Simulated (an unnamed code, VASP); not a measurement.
## CoO in VASP and in the unnamed code

```xyz
2
Lattice="1.5055 0.8692 2.4399 -1.5055 0.8692 2.4399 0.0000 -1.7384 2.4399" Properties=species:S:1:pos:R:3 pbc="T T T"
Co    0.0000    0.0000    0.0000
O     0.0000    0.0000    3.6599
```

Alike in both runs: task single point; functional PBEsol; k mesh 9 × 9 × 9; occupations fermi-dirac, width 0.05 eV; collinear spin; fixed moment 2 μB.

```csv
,VASP,unnamed code
version,VASP 6.6.1,unnamed code
potentials or method,"VASP PAW PBE potentials, release 64 (Co_sv, O)",unnamed-code PAW
plane-wave cutoff (eV),700,420
valence electrons in the cell,23,23
```

```csv
,VASP,unnamed code,unnamed code less VASP
pressure (GPa),-18.3,-17.4,+0.87
"traceless stress, the component that is largest in VASP (GPa)",-0.06,-0.06,+0.003
net moment per atom (μB),1.00,1.00,0.000
size of the moment on the site where the two differ most (μB),1.83,1.80,-0.029
```

VASP's potentials were made for PBE, not for PBEsol. Site moments also hang on the region over which each program counts them. The functional is the same, so the differences come from potentials, cutoffs and numerics.

Time and hardware:

- unnamed code: 4.3 s of wall time on 2 threads of an Intel Xeon Platinum 8488C (Sapphire Rapids), started by `dft run input.yaml --threads 2 --pin off --max-ram 5632MiB --backend cpu --events-out ev --progress --plain --runs-dir out`.

Each run was timed once on a host shared with other jobs, which can slow it. A time includes anything else that the run computed. The unnamed code was a development build. These times show the scale of the cost.
